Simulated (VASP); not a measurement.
Write the native input for VASP 6.6.1 that does the following.

```
Task                               : single point
Functional                         : HSE06
Potentials or basis                : VASP PAW PBE potentials, release 64 (Mg, Se)
Cutoff                             : 520 eV
k mesh                             : 4 × 4 × 4
Occupations                        : gaussian, width 0.01 eV
Spin                               : no spin polarisation
Dipole correction                  : no
Grid for exact exchange (PRECFOCK) : Normal
Further INCAR settings             : ALGO = Normal; EDIFF = 1e-06; NBANDS = 11
Share of exact exchange            : 0.25
Screening parameter                : 0.2079 1/Å
```

The system is MgSe.

```
Mg Se
1.0
     0.00000    2.97354    2.97354
     2.97354    0.00000    2.97354
     2.97354    2.97354    0.00000
Mg Se
1 1
Direct
  0.00000 0.00000 0.00000
  0.25000 0.25000 0.25000
```

These files were run (other wordings do the same):

POSCAR

```
MgSe
1.0
    0.0000000000      2.9735414851      2.9735414851
    2.9735414851      0.0000000000      2.9735414851
    2.9735414851      2.9735414851      0.0000000000
Mg Se
1 1
Direct
    0.0000000000      0.0000000000      0.0000000000
    0.2500000000      0.2500000000      0.2500000000
```

INCAR.step1

```
ALGO = Normal ; EDIFF = 1E-5
ENCUT = 520 ; GGA = PE
GGA_COMPAT = F ; ISIF = 2
ISMEAR = 0 ; LASPH = T
LCHARG = F ; LREAL = F
LWAVE = T ; NBANDS = 11
NELM = 120 ; PREC = Accurate
SIGMA = 0.01
```

INCAR.step2

```
ALGO = Normal ; EDIFF = 1E-6
ENCUT = 520 ; GGA = PE
GGA_COMPAT = F ; HFSCREEN = 0.2079
ISIF = 2 ; ISMEAR = 0
ISTART = 1 ; LASPH = T
LCHARG = F ; LHFCALC = T
LREAL = F ; LWAVE = F
NBANDS = 11 ; NELM = 120
PREC = Accurate ; PRECFOCK = Normal
SIGMA = 0.01
```

KPOINTS

```
k-points
0
Gamma
  4 4 4
```

Potentials or basis: VASP PAW PBE potentials, release 64 (Mg, Se).

Command:

```console
$ cat potpaw_PBE.64/Mg/POTCAR potpaw_PBE.64/Se/POTCAR > POTCAR
$ cp INCAR.step1 INCAR
$ mpirun -np 1 vasp_std > vasp.out
$ cp INCAR.step2 INCAR
$ mpirun -np 1 vasp_std > vasp.out
```

Results of the run:

- Pressure: 0.0 GPa
- Band gap on the k mesh: 3.61 eV

Caveat: the k points lie up to 0.46 Å⁻¹ apart; the PAW data sets were made with another functional, which shifts forces and pressure a little.

Wall time 60 s on 1 thread of Intel(R) Xeon(R) 6975P-C (Granite Rapids), on a shared host, peak memory 0.28 GiB.
